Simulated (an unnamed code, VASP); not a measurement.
**BN: VASP beside the unnamed code**

INCAR

```
SYSTEM = BN
ALGO     = Normal         ! electronic algorithm
EDIFF    = 1E-6           ! SCF threshold, eV
ENCUT    = 600            ! plane-wave cutoff, eV
GGA      = PS             ! functional
GGA_COMPAT= .False.      
ISIF     = 2              ! what is computed and relaxed
ISMEAR   = 0              ! smearing method
LASPH    = .True.         ! aspherical terms in the spheres
LCHARG   = .False.        ! write CHGCAR
LREAL    = .False.        ! projectors in reciprocal space
LWAVE    = .False.        ! write WAVECAR
NBANDS   = 36             ! bands
NELM     = 120            ! most SCF steps
PREC     = Accurate       ! precision mode
SIGMA    = 0.05           ! smearing width, eV
```

Contents of KPOINTS:

```
k-points
0
Gamma
  10 10 2
  0 0 0
```

The input POSCAR:

```
BN
1.0
   -2.5410113134      0.0000000000      0.0000000000
   -1.2705056567     -2.2005803487      0.0000000000
   -0.3174993636     -0.1833083430     12.6098865131
B N
6 6
Direct
    0.6475872738      0.6475872738      0.2290443320
    0.6198206071      0.6198206071      0.5623776653
    0.5920539405      0.5920539405      0.8957109987
    0.3281372738      0.3281372738      0.0623776653
    0.3003706071      0.3003706071      0.3957109987
    0.2726039405      0.2726039405      0.7290443320
    0.6579849462      0.6579849462      0.1042223347
    0.6302182795      0.6302182795      0.4375556680
    0.6024516129      0.6024516129      0.7708890013
    0.2552349462      0.2552349462      0.9375556680
    0.3107682795      0.3107682795      0.2708890013
    0.2830016129      0.2830016129      0.6042223347
```

Input for the unnamed code:

```yaml
crystal:
  lattice:
    - [-2.5410113134, 0.0, 0.0]
    - [-1.2705056567, -2.2005803487, 0.0]
    - [-0.3174993636, -0.183308343, 12.6098865131]
  atoms:
    - { symbol: B, position: [0.6475872738, 0.6475872738, 0.229044332] }
    - { symbol: B, position: [0.6198206071, 0.6198206071, 0.5623776653] }
    - { symbol: B, position: [0.5920539405, 0.5920539405, 0.8957109987] }
    - { symbol: B, position: [0.3281372738, 0.3281372738, 0.0623776653] }
    - { symbol: B, position: [0.3003706071, 0.3003706071, 0.3957109987] }
    - { symbol: B, position: [0.2726039405, 0.2726039405, 0.729044332] }
    - { symbol: "N", position: [0.6579849462, 0.6579849462, 0.1042223347] }
    - { symbol: "N", position: [0.6302182795, 0.6302182795, 0.437555668] }
    - { symbol: "N", position: [0.6024516129, 0.6024516129, 0.7708890013] }
    - { symbol: "N", position: [0.2552349462, 0.2552349462, 0.937555668] }
    - { symbol: "N", position: [0.3107682795, 0.3107682795, 0.2708890013] }
    - { symbol: "N", position: [0.2830016129, 0.2830016129, 0.6042223347] }
basis:
  ecutwfc: 420
kpoints:
  mp_grid: { grid: [10, 10, 2] }
hamiltonian:
  xc: pbesol
scf:
  occupations: { method: gaussian, width: 0.05 }
output:
  forces: true
  stress: true
  eigenvalues: true
```

Alike in both runs: task single point; functional PBEsol; k mesh 10 × 10 × 2; occupations gaussian, width 0.05 eV; no spin polarisation.

```csv
,VASP,unnamed code
version,VASP 6.6.1,unnamed code
potentials or method,"VASP PAW PBE potentials, release 64 (B, N)","scalar-relativistic, plane waves, PAW"
plane-wave cutoff (eV),600,420
valence electrons in the cell,48,48
```

|  | VASP | unnamed code | unnamed code less VASP |
| --- | --- | --- | --- |
| gap on the k mesh at the Fermi level (eV) | 5.03 | 5.04 | +0.017 |
| least direct gap on the mesh (eV) | 7.47 | 7.48 | +0.010 |
| pressure (GPa) | 0.1 | -0.2 | -0.32 |
| traceless stress, the component that is largest in VASP (GPa) | 7.06 | 7.06 | -0.002 |
| rms of the force components (eV/Å) | 0.403 | 0.404 | +0.0009 |

VASP's potentials were made for PBE, not for PBEsol. Atom by atom the forces differ by 0.003 eV/Å (rms over components). The functional is the same, so the differences come from potentials, cutoffs and numerics.

Time and hardware:

- unnamed code: 2.9 s of wall time on 2 threads of an Intel Xeon 6975P-C (Granite Rapids), started by `dft run input.yaml --threads 2 --pin off --max-ram 5120MiB --backend cpu --events-out ev --progress --plain --runs-dir out`.

Each time is that of a single run on a shared host, so it is rough. A time includes anything else that the run computed. The unnamed code was a development build.
